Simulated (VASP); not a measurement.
# PtPb (P6_3/mmc) in VASP: a series of runs

PtPb is run at these levels: LDA; tasks: electric field gradients.

Everything below comes from runs of VASP 6.6.1. Logs are shortened: lines on timing, memory, paths and dates and some standing lists are left out, and cuts for length are marked.

### Step 1. The cell of the first run

It takes space group P6_3/mmc (No. 194, hexagonal). Conventional cell: a = 4.333 Å, b = 4.333 Å, c = 5.563 Å, α = 90.00°, β = 90.00°, γ = 120.00°. Pt (site symmetry -6m2) has 6 Pb at 2.86 Å and 6 Pt at 3.74 Å within 3.8 Å. Pb (site symmetry -3m) has 2 Pb at 2.78 Å and 6 Pt at 2.86 Å within 3.7 Å.

### Step 2. Electric field gradients, LDA (22.62 Å³/atom)

INCAR

```
PREC     = Accurate       # precision mode
ENCUT    = 430            # plane-wave cutoff, eV
EDIFF    = 1E-8           # SCF threshold, eV
ISMEAR   = -1             # smearing method
SIGMA    = 0.05           # smearing width, eV
LREAL    = False          # projectors in reciprocal space
LASPH    = True           # aspherical terms in the spheres
NELM     = 120            # most SCF steps
ALGO     = Normal         # electronic algorithm
ISIF     = 2              # what is computed and relaxed
LWAVE    = False          # write WAVECAR
LCHARG   = False          # write CHGCAR
GGA      = CA             # functional
LEFG     = True         
NBANDS   = 40             # bands
GGA_COMPAT= False
```

KPOINTS

```
regular mesh
0
Gamma
  10 10 7
```

POSCAR

```
PtPb
1.0
    4.3333553933      0.0000000000      0.0000000000
   -2.1666776967      3.7527958542      0.0000000000
    0.0000000000      0.0000000000      5.5630075591
Pt Pb
2 2
Direct
    0.3333333333      0.6666666667      0.2500000000
    0.6666666667      0.3333333333      0.7500000000
    0.0000000000      0.0000000000      0.0000000000
    0.0000000000      0.0000000000      0.5000000000
```

Potentials or basis: VASP PAW LDA potentials, release 64 (Pt_sv_GW, Pb_d).

Command:

```console
> cat potpaw_LDA.64/Pt_sv_GW/POTCAR potpaw_LDA.64/Pb_d/POTCAR > POTCAR
> mpirun -np 1 vasp_std > vasp.out
```

OUTCAR:

```text
PREC = Accurate
   ENCUT = 430
   EDIFF = 1E-8
   ISMEAR = -1
   LREAL = False
   LASPH = True
   NELM = 120
   ISIF = 2
   GGA = CA

 ion  position               nearest neighbor table
   1  0.333  0.667  0.250-   3 2.86   4 2.86   3 2.86   4 2.86   3 2.86   4 2.86
   2  0.667  0.333  0.750-   3 2.86   4 2.86   3 2.86   4 2.86   3 2.86   4 2.86
   3  0.000  0.000  0.000-   4 2.78   4 2.78   1 2.86   2 2.86   2 2.86   1 2.86   2 2.86   1 2.86

   4  0.000  0.000  0.500-   3 2.78   3 2.78   1 2.86   2 2.86   2 2.86   1 2.86   2 2.86   1 2.86

  LATTYP: Found a hexagonal cell.
 ALAT       =     4.3333553933
 C/A-ratio  =     1.2837644398

  Lattice vectors:

 A1 = (   4.3333553933,   0.0000000000,   0.0000000000)
 A2 = (  -2.1666776967,   3.7527958542,   0.0000000000)
 A3 = (   0.0000000000,   0.0000000000,   5.5630075591)

Analysis of symmetry for initial positions (statically):
=====================================================================
 Subroutine PRICEL returns:
 Original cell was already a primitive cell.

 Routine SETGRP: Setting up the symmetry group for a
 hexagonal supercell.

 Subroutine GETGRP returns: Found 24 space group operations
 (whereof 12 operations were pure point group operations)
 out of a pool of 24 trial point group operations.

The static configuration has the point symmetry D_3d.
 The point group associated with its full space group is D_6h.

Analysis of symmetry for dynamics (positions and initial velocities):
=====================================================================
 Subroutine PRICEL returns:
 Original cell was already a primitive cell.

 Routine SETGRP: Setting up the symmetry group for a
 hexagonal supercell.

 Subroutine GETGRP returns: Found 24 space group operations
 (whereof 12 operations were pure point group operations)
 out of a pool of 24 trial point group operations.

The dynamic configuration has the point symmetry D_3d.
 The point group associated with its full space group is D_6h.

 Subroutine INISYM returns: Found 24 space group operations
 (whereof 12 operations are pure point group operations),
 and found     1 'primitive' translations

[... 139 lines left out ...]
  ---------------------------------------------------
  ext. energy  EPLUGINS =         0.00000000
  ---------------------------------------------------
  free energy    TOTEN  =       -21.39797503 eV

  energy without entropy =      -21.37426347  energy(sigma->0) =      -21.38611925

 E-fermi :   7.6542     XC(G=0): -11.7201

 val. band max:        7.6541188522   @ k =   0.2000   0.2000   0.1429
 cond. band min:       7.6729184942   @ k =   0.3000   0.2000   0.2857
 fundamental gap:      0.0187996421
 Fermi energy:         7.6541991935

 k-point     1 :       0.0000    0.0000    0.0000
  band No.  band energies     occupation
      1     -89.6472      2.00000
      2     -89.6468      2.00000
      3     -44.2149      2.00000
      4     -44.2149      2.00000
      5     -44.2112      2.00000
      6     -44.2112      2.00000
[... 1021 lines left out ...]
     39      14.8289      0.00000
     40      17.2143      0.00000

 [... further k-points ...]
[... 5 lines left out ...]
  --------------------------------------------------------------------------------------
  -------------------------------------------------------------------------------------
  Total       -4.9947736     -4.9947736      7.9579781      0.0000000     -0.0000000      0.0000000
  in kB      -88.4580762    -88.4580761    140.9368060      0.0000000     -0.0000000      0.0000000
  external PRESSURE =     -11.9931154 kB  Pullay stress =       0.0000000 kB

 VOLUME and BASIS-vectors are now :
 -----------------------------------------------------------------------------
  energy-cutoff  :      430.00
  volume of cell :       90.47
      direct lattice vectors                 reciprocal lattice vectors
     4.333355393  0.000000000  0.000000000     0.230768056  0.133233999  0.000000000
    -2.166677697  3.752795854  0.000000000     0.000000000  0.266467998  0.000000000
     0.000000000  0.000000000  5.563007559     0.000000000  0.000000000  0.179758879

 POSITION                                       TOTAL-FORCE (eV/Angst)
 -----------------------------------------------------------------------------------
     -0.00000      2.50186      1.39075        -0.000000      0.000000      0.000000
      2.16668      1.25093      4.17226         0.000000     -0.000000      0.000000
      0.00000      0.00000      0.00000         0.000000      0.000000      0.000000
      0.00000      0.00000      2.78150         0.000000      0.000000      0.000000
 -----------------------------------------------------------------------------------
    total drift:                                0.000000     -0.000000      0.000000

  FREE ENERGIE OF THE ION-ELECTRON SYSTEM (eV)
  ---------------------------------------------------
  free  energy   TOTEN  =       -21.3979750345 eV

  energy  without entropy=      -21.3742634691  energy(sigma->0) =      -21.38611925

 Electric field gradients (V/A^2)
---------------------------------------------------------------------
 ion       V_xx      V_yy      V_zz      V_xy      V_xz      V_yz
---------------------------------------------------------------------
   1     -13.470   -13.470    26.940     0.001    -0.000     0.000
   2     -13.470   -13.470    26.940     0.001     0.000    -0.000
   3      -3.409    -3.409     6.817     0.000    -0.000     0.000
   4      -3.409    -3.409     6.817     0.000     0.000    -0.000
---------------------------------------------------------------------

 Electric field gradients after diagonalization (V/A^2)
 (convention: |V_zz| > |V_xx| > |V_yy|)
----------------------------------------------------------------------
 ion       V_xx      V_yy      V_zz     asymmetry (V_yy - V_xx)/ V_zz
----------------------------------------------------------------------
   1     -13.471   -13.469    26.940       0.000
   2     -13.471   -13.469    26.940       0.000
   3      -3.409    -3.408     6.817       0.000
   4      -3.409    -3.408     6.817       0.000
----------------------------------------------------------------------

           NMR quadrupolar parameters

 Cq : quadrupolar parameter    Cq=e*Q*V_zz/h
 eta: asymmetry parameters     (V_yy - V_xx)/ V_zz
 Q  : nuclear electric quadrupole moment in mb (millibarn)
----------------------------------------------------------------------
 ion       Cq(MHz)       eta       Q (mb)
----------------------------------------------------------------------
   1       0.065       0.000       1.000
   2       0.065       0.000       1.000
   3       0.016       0.000       1.000
   4       0.016       0.000       1.000
----------------------------------------------------------------------
```

stdout:

```text
POSCAR found type information on POSCAR PtPb
 POSCAR found :  2 types and       4 ions
 scaLAPACK will be used
 LDA part: xc-table for (Slater(with rela. corr.)+CA(PZ))
 , standard interpolation
 POSCAR, INCAR and KPOINTS ok, starting setup
 FFT: planning ... GRIDC
 FFT: planning ... GRID_SOFT
 FFT: planning ... GRID
 WAVECAR not read
 entering main loop
ion   1

ion   2

ion   3

ion   4
```

Run time: 3.1 min. Hardware: 1 thread of AMD EPYC 7R13 (Zen 3), shared host; peak memory 0.22 GiB.

Results:

```
Free energy                             : -21.3980 eV
Pressure                                : -1.2 GPa
Band gap on the k mesh                  : zero (bands 32 and 33 overlap by 2.59 eV)
Largest electric field gradient by atom : Pt +26.9; Pb +6.8 V/Å²
```

Electric field gradients, principal values (V/Å²):
| atom | least | middle | greatest (by size) |
| --- | --- | --- | --- |
| 1 Pt | -13.469 | -13.471 | 26.940 |
| 2 Pt | -13.469 | -13.471 | 26.940 |
| 3 Pb | -3.408 | -3.409 | 6.817 |
| 4 Pb | -3.408 | -3.409 | 6.817 |

Caveat: the stress differs along the axes, from -9 to 14 GPa; without QUAD_EFG the Cq values of the log hold for a quadrupole moment of 1 mb, not for the nuclei; spin-orbit coupling is left out, which moves the levels of the heavy elements.

### Step 3. Electric field gradients, LDA (20.48 Å³/atom)

This run uses another cell than the first one, of 20.48 Å³/atom.

INCAR

```
ALGO = Normal
EDIFF = 1E-8
ENCUT = 520
GGA = CA
ISIF = 2
ISMEAR = -1
LASPH = T
LCHARG = F
LEFG = T
LREAL = F
LWAVE = F
NBANDS = 32
NELM = 100
PREC = Accurate
SIGMA = 0.05
```

KPOINTS

```
k-points
0
Gamma
  10 10 7
```

POSCAR

```
PtPb
1.0
    4.1925613952      0.0000000000      0.0000000000
   -2.0962806976      3.6308646751      0.0000000000
    0.0000000000      0.0000000000      5.3822612310
Pt Pb
2 2
Direct
    0.3333333333      0.6666666667      0.2500000000
    0.6666666667      0.3333333333      0.7500000000
    0.0000000000      0.0000000000      0.0000000000
    0.0000000000      0.0000000000      0.5000000000
```

Potentials or basis: VASP PAW LDA potentials, release 64 (Pt, Pb_d).

Command:

```console
> cat potpaw_LDA.64/Pt/POTCAR potpaw_LDA.64/Pb_d/POTCAR > POTCAR
> mpirun -np 1 vasp_std > vasp.out
```

OUTCAR:

```text
EDIFF = 1E-8
   ENCUT = 520
   GGA = CA
   ISIF = 2
   ISMEAR = -1
   LASPH = T
   LREAL = F
   NELM = 100
   PREC = Accurate

 ion  position               nearest neighbor table
   1  0.333  0.667  0.250-   3 2.77   4 2.77   3 2.77   4 2.77   3 2.77   4 2.77
   2  0.667  0.333  0.750-   3 2.77   4 2.77   3 2.77   4 2.77   3 2.77   4 2.77
   3  0.000  0.000  0.000-   4 2.69   4 2.69   1 2.77   2 2.77   1 2.77   2 2.77   2 2.77   1 2.77

   4  0.000  0.000  0.500-   3 2.69   3 2.69   1 2.77   2 2.77   1 2.77   2 2.77   2 2.77   1 2.77

  LATTYP: Found a hexagonal cell.
 ALAT       =     4.1925613952
 C/A-ratio  =     1.2837644398

  Lattice vectors:

[... 1069 lines left out ...]
 ion       V_xx      V_yy      V_zz      V_xy      V_xz      V_yz
---------------------------------------------------------------------
   1     -36.602   -36.602    73.204     0.000    -0.000     0.000
   2     -36.602   -36.602    73.204     0.000     0.000    -0.000
   3      -5.152    -5.150    10.302     0.001    -0.000     0.000
   4      -5.152    -5.150    10.302     0.001     0.000    -0.000
---------------------------------------------------------------------

 Electric field gradients after diagonalization (V/A^2)
 (convention: |V_zz| > |V_xx| > |V_yy|)
----------------------------------------------------------------------
 ion       V_xx      V_yy      V_zz     asymmetry (V_yy - V_xx)/ V_zz
----------------------------------------------------------------------
   1     -36.602   -36.602    73.204       0.000
   2     -36.602   -36.602    73.204       0.000
   3      -5.152    -5.149    10.302       0.000
   4      -5.152    -5.149    10.302       0.000
----------------------------------------------------------------------

           NMR quadrupolar parameters

 Cq : quadrupolar parameter    Cq=e*Q*V_zz/h
 eta: asymmetry parameters     (V_yy - V_xx)/ V_zz
 Q  : nuclear electric quadrupole moment in mb (millibarn)
----------------------------------------------------------------------
 ion       Cq(MHz)       eta       Q (mb)
----------------------------------------------------------------------
   1       0.177       0.000       1.000
   2       0.177       0.000       1.000
   3       0.025       0.000       1.000
   4       0.025       0.000       1.000
----------------------------------------------------------------------
```

OSZICAR:

```text
N       E                     dE             d eps       ncg     rms          rms(c)
DAV:   1     0.529278904109E+03    0.52928E+03   -0.22864E+04  3584   0.180E+03
DAV:   2     0.270149839452E+02   -0.50226E+03   -0.47207E+03  3840   0.486E+02
DAV:   3    -0.201487042084E+02   -0.47164E+02   -0.44937E+02  4344   0.169E+02
DAV:   4    -0.218114513359E+02   -0.16627E+01   -0.16591E+01  4160   0.317E+01
DAV:   5    -0.218958926420E+02   -0.84441E-01   -0.84432E-01  5376   0.707E+00    0.938E+00
DAV:   6    -0.215628051790E+02    0.33309E+00   -0.69508E-01  4224   0.706E+00    0.494E+00
DAV:   7    -0.214853465933E+02    0.77459E-01   -0.99784E-02  5208   0.442E+00    0.208E+00
DAV:   8    -0.214714369031E+02    0.13910E-01   -0.24438E-02  4736   0.111E+00    0.311E-01
DAV:   9    -0.214705046632E+02    0.93224E-03   -0.43523E-03  4888   0.910E-01    0.559E-02
DAV:  10    -0.214704914868E+02    0.13176E-04   -0.16903E-04  4944   0.158E-01    0.174E-02
DAV:  11    -0.214704920078E+02   -0.52103E-06   -0.64351E-06  5056   0.222E-02    0.209E-03
DAV:  12    -0.214704920303E+02   -0.22520E-07   -0.37311E-07  5032   0.535E-03    0.109E-03
DAV:  13    -0.214704920253E+02    0.49913E-08   -0.34032E-08  3856   0.229E-03
   1 F= -.21470492E+02 E0= -.21460823E+02  d E =-.193375E-01
```

It took 2.5 min on 1 thread of Intel Xeon Platinum 8259CL at 2.50GHz (Skylake/Cascade Lake), shared host; peak memory 0.25 GiB.

Results:

| Property | Result |
| --- | --- |
| Free energy | -21.4705 eV |
| Pressure | 13.0 GPa |
| Band gap on the k mesh | zero (bands 24 and 25 overlap by 3.07 eV) |
| Largest electric field gradient by atom | Pt +73.2; Pb +10.3 V/Å² |

Stress tensor (GPa, compression positive):
```
 3.31  0.00  0.00
 0.00  3.31  0.00
 0.00  0.00 32.35
```

Levels at points of the mesh, in eV from the Fermi level:
| k point | band 21 | band 22 | band 23 | band 24 | band 25 | band 26 | band 27 | band 28 |
| --- | --- | --- | --- | --- | --- | --- | --- | --- |
| (0.00, 0.00, 0.00) | -2.82 | -2.50 | -1.47 | 2.14 | 3.41 | 3.41 | 5.51 | 5.65 |
| (0.50, 0.00, 0.00) | -2.17 | -1.92 | -1.09 | -0.93 | -0.06 | 0.70 | 0.87 | 5.65 |

Electric field gradients, principal values (V/Å²):
```csv
atom,least,middle,greatest (by size)
1 Pt,-36.602,-36.602,73.204
2 Pt,-36.602,-36.602,73.204
3 Pb,-5.149,-5.152,10.302
4 Pb,-5.149,-5.152,10.302
```

Caveat: the stress differs along the axes, from 3 to 32 GPa; without QUAD_EFG the Cq values of the log hold for a quadrupole moment of 1 mb, not for the nuclei; spin-orbit coupling is left out, which moves the levels of the heavy elements.

### Step 4. Electric field gradients, LDA (20.48 Å³/atom)

This run uses another cell than the first one, of 20.48 Å³/atom.

INCAR

```
SYSTEM = PtPb
ALGO = Normal
EDIFF = 1E-8
ENCUT = 520
GGA = CA
ISIF = 2
ISMEAR = -1
LASPH = .True.
LCHARG = .False.
LEFG = .True.
LREAL = .False.
LWAVE = .False.
NBANDS = 32
NELM = 80
PREC = Accurate
SIGMA = 0.05
```

KPOINTS

```
k-points
0
Gamma
  10 10 7
  0 0 0
```

POSCAR is that of step 3.

Potentials or basis: VASP PAW LDA potentials, release 64 (Pt, Pb_d).

Command:

```console
> cat potpaw_LDA.64/Pt/POTCAR potpaw_LDA.64/Pb_d/POTCAR > POTCAR
> mpirun -np 1 vasp_std > vasp.out
```

OUTCAR:

```text
SYSTEM = PtPb
   EDIFF = 1E-8
   ENCUT = 520
   GGA = CA
   ISIF = 2
   ISMEAR = -1
   LASPH = .True.
   LREAL = .False.
   NELM = 80
   PREC = Accurate

 ion  position               nearest neighbor table
   1  0.333  0.667  0.250-   3 2.77   4 2.77   3 2.77   4 2.77   3 2.77   4 2.77
   2  0.667  0.333  0.750-   3 2.77   4 2.77   3 2.77   4 2.77   3 2.77   4 2.77
   3  0.000  0.000  0.000-   4 2.69   4 2.69   1 2.77   2 2.77   1 2.77   2 2.77   2 2.77   1 2.77

   4  0.000  0.000  0.500-   3 2.69   3 2.69   1 2.77   2 2.77   1 2.77   2 2.77   2 2.77   1 2.77

  LATTYP: Found a hexagonal cell.
 ALAT       =     4.1925613952
 C/A-ratio  =     1.2837644398

  Lattice vectors:

 A1 = (   4.1925613952,   0.0000000000,   0.0000000000)
 A2 = (  -2.0962806976,   3.6308646751,   0.0000000000)
 A3 = (   0.0000000000,   0.0000000000,   5.3822612310)

Analysis of symmetry for initial positions (statically):
=====================================================================
 Subroutine PRICEL returns:
 Original cell was already a primitive cell.

 Routine SETGRP: Setting up the symmetry group for a
 hexagonal supercell.
[... 1044 lines left out ...]
      2.09628      1.21029      4.03670        -0.000000      0.000000      0.000000
      0.00000      0.00000      0.00000         0.000000     -0.000000      0.000000
      0.00000      0.00000      2.69113         0.000000     -0.000000      0.000000
 -----------------------------------------------------------------------------------
    total drift:                                0.000000     -0.000000      0.000000

  FREE ENERGIE OF THE ION-ELECTRON SYSTEM (eV)
  ---------------------------------------------------
  free  energy   TOTEN  =       -21.4704920253 eV

  energy  without entropy=      -21.4511545673  energy(sigma->0) =      -21.46082330

 Electric field gradients (V/A^2)
---------------------------------------------------------------------
 ion       V_xx      V_yy      V_zz      V_xy      V_xz      V_yz
---------------------------------------------------------------------
   1     -36.602   -36.602    73.204     0.000    -0.000     0.000
   2     -36.602   -36.602    73.204     0.000     0.000    -0.000
   3      -5.152    -5.150    10.302     0.001    -0.000     0.000
   4      -5.152    -5.150    10.302     0.001     0.000    -0.000
---------------------------------------------------------------------

 Electric field gradients after diagonalization (V/A^2)
 (convention: |V_zz| > |V_xx| > |V_yy|)
----------------------------------------------------------------------
 ion       V_xx      V_yy      V_zz     asymmetry (V_yy - V_xx)/ V_zz
----------------------------------------------------------------------
   1     -36.602   -36.602    73.204       0.000
   2     -36.602   -36.602    73.204       0.000
   3      -5.152    -5.149    10.302       0.000
   4      -5.152    -5.149    10.302       0.000
----------------------------------------------------------------------

           NMR quadrupolar parameters

 Cq : quadrupolar parameter    Cq=e*Q*V_zz/h
 eta: asymmetry parameters     (V_yy - V_xx)/ V_zz
 Q  : nuclear electric quadrupole moment in mb (millibarn)
----------------------------------------------------------------------
 ion       Cq(MHz)       eta       Q (mb)
----------------------------------------------------------------------
   1       0.177       0.000       1.000
   2       0.177       0.000       1.000
   3       0.025       0.000       1.000
   4       0.025       0.000       1.000
----------------------------------------------------------------------
```

stdout:

```text
POSCAR found type information on POSCAR PtPb
 POSCAR found :  2 types and       4 ions
 scaLAPACK will be used
 LDA part: xc-table for (Slater(with rela. corr.)+CA(PZ))
 , standard interpolation
 POSCAR, INCAR and KPOINTS ok, starting setup
 FFT: planning ... GRIDC
 FFT: planning ... GRID_SOFT
 FFT: planning ... GRID
 WAVECAR not read
 entering main loop
ion   1

ion   2

ion   3

ion   4
```

Run time: 2.4 min. Hardware: 1 thread of Intel Xeon Platinum 8259CL at 2.50GHz (Skylake/Cascade Lake), shared host; peak memory 0.25 GiB.

Results:

- Free energy: -21.4705 eV
- Pressure: 13.0 GPa
- Band gap on the k mesh: zero (bands 24 and 25 overlap by 3.07 eV)
- Largest electric field gradient by atom: Pt +73.2; Pb +10.3 V/Å²

Stress tensor (GPa, compression positive):
```
 3.31  0.00  0.00
 0.00  3.31  0.00
 0.00  0.00 32.35
```

Electric field gradients, principal values (V/Å²):
```
atom    least   middle  greatest (by size)
1 Pt  -36.602  -36.602              73.204
2 Pt  -36.602  -36.602              73.204
3 Pb   -5.149   -5.152              10.302
4 Pb   -5.149   -5.152              10.302
```

Caveat: the stress differs along the axes, from 3 to 32 GPa; without QUAD_EFG the Cq values of the log hold for a quadrupole moment of 1 mb, not for the nuclei; spin-orbit coupling is left out, which moves the levels of the heavy elements.

[end of part 1 of 2]

The gap in the log of VASP goes by the Fermi energy; the results here count the filled bands.